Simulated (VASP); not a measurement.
Runs of VASP 6.6.1 on MoS2. The structure is that of space group R-3m (No. 166), or close to it. The cells are those of the table. 

```tsv
cell	gap on the mesh (eV)	pressure (GPa)	largest force (eV/Å)
a = 6.549 Å, angles 28.8°, 3 atoms	none	-9.6	0.63
a = 6.629 Å, angles 28.8°, 3 atoms	none	(a)	1.12
a = 6.117 Å, angles 28.8°, 3 atoms	none	26.0	3.30
a = 6.297 Å, angles 28.8°, 3 atoms	none	7.1	1.37
a = 6.208 Å, angles 28.8°, 3 atoms	none	15.6	2.26
a = 6.467 Å, angles 28.8°, 3 atoms	none	-5.2	0.06
a = 6.383 Å, angles 28.8°, 3 atoms	none	(b)	0.60
```

Alike in all rows: task single point; level LDA; potentials or basis VASP PAW LDA potentials, release 64 (Mo_sv, S); no spin polarisation; k mesh 11 × 11 × 11; cutoff (eV) 520; smearing fermi-dirac 0.1 eV.

Q: Estimate the missing entries.

A: (a) -13.2; (b) 0.3.

Caveats: forces of over 1 eV/Å act on the atoms, so gaps and moduli don't describe the material at rest (at least some runs); the cell stands under tension (at least some runs); the stress differs along the axes, from 23 to 32 GPa (at least some runs); the stress differs along the axes, from 5 to 11 GPa (at least some runs); the stress differs along the axes, from 13 to 20 GPa (at least some runs).

A k mesh can miss the band edges, and the runs leave out spin-orbit coupling on Mo.

A gap of «none» marks levels without a gap at the run's occupations.

Timing: 7 timed runs behind this (LDA single point; inputs of 3 atoms) needed 6.2 to 12 min of wall time each (median 7.6 min), on one MPI rank of AMD EPYC 7R43 (Zen 3). Launch command: `mpirun -np 1 vasp_std > vasp.out`. The hosts were shared, so the times are rough.
